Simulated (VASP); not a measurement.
Here is a VASP 6.6.1 calculation.

File INCAR:

```
SYSTEM = NbC2
PREC = Accurate
ENCUT = 520
EDIFF = 1E-6
ISMEAR = 0
SIGMA = 0.2
LREAL = .FALSE.
LASPH = .TRUE.
NELM = 80
ALGO = Normal
ISIF = 2
LWAVE = .FALSE.
LCHARG = .FALSE.
GGA = PE
NBANDS = 54
```

KPOINTS

```
regular mesh
0
G
  6 6 2
  0 0 0
```

The input POSCAR:

```
NbC2
1.0
    3.8273072297      0.0000000000      0.0000000000
   -1.9136536149      3.3145452890      0.0000000000
    0.0000000000      0.0000000000     11.4532174410
Nb C
4 8
Direct
    0.3333333333      0.6666666667      0.1250000000
    0.3333333333      0.6666666667      0.6250000000
    0.6666666667      0.3333333333      0.3750000000
    0.6666666667      0.3333333333      0.8750000000
    0.3333333333      0.6666666667      0.3165101345
    0.3333333333      0.6666666667      0.8165101345
    0.6666666667      0.3333333333      0.0665101345
    0.6666666667      0.3333333333      0.5665101345
    0.3333333333      0.6666666667      0.4334898655
    0.3333333333      0.6666666667      0.9334898655
    0.6666666667      0.3333333333      0.1834898655
    0.6666666667      0.3333333333      0.6834898655
```

Potentials or basis: VASP PAW PBE potentials, release 64 (Nb_sv, C).

The run is started by

```console
$ cat potpaw_PBE.64/Nb_sv/POTCAR potpaw_PBE.64/C/POTCAR > POTCAR
$ mpirun -np 1 vasp_std > vasp.out
```

(1) What does it give for the band gap on the k mesh?

(2) Predict the largest force.

(3) Predict the pressure.

Answers

(1) zero (bands 42 and 43 overlap by 1.04 eV).

(2) 0.129 eV/Å.

(3) 0.1 GPa.

Cost: the PBE single point behind this (12 atoms in its input) needed 97 s of wall time on one MPI rank of Intel Xeon 6975P-C (Granite Rapids). The host was shared with other jobs, which can slow a run.
